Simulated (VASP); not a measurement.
Ta, 1 atom in the cell. The structure is cubic, space group Fm-3m (No. 225). The conventional cell has a = 3.288 Å, b = 3.288 Å, c = 3.288 Å, α = 90.00°, β = 90.00°, γ = 90.00°. Ta (site symmetry m-3m) has 12 Ta at 2.33 Å within 3.1 Å. This isn't the form of Ta at room conditions, which is bcc.

- Program: VASP 6.6.1
- Task: single point
- Functional: LDA
- Potentials or basis: VASP PAW LDA potentials, release 64 (Ta_pv)
- Cutoff: 500 eV
- k mesh: 16 × 16 × 16
- Occupations: fermi-dirac, width 0.1 eV
- Spin: no spin polarisation
- Dipole correction: no
- Further INCAR settings: ALGO = Normal; EDIFF = 1e-06; NBANDS = 12

Potentials or basis: VASP PAW LDA potentials, release 64 (Ta_pv).

Command:

```bash
$ cat potpaw_LDA.64/Ta_pv/POTCAR > POTCAR
$ mpirun -np 1 vasp_std > vasp.out
```

Hardware: 1 thread of Intel Xeon 8481C (shared host).

Problem. How long does it take, and how much memory?

Solution. It took 9.8 s on 1 thread of Intel Xeon 8481C, with other jobs on the host, peak memory 0.13 GiB. Counts: scf iterations 10, k points 145.
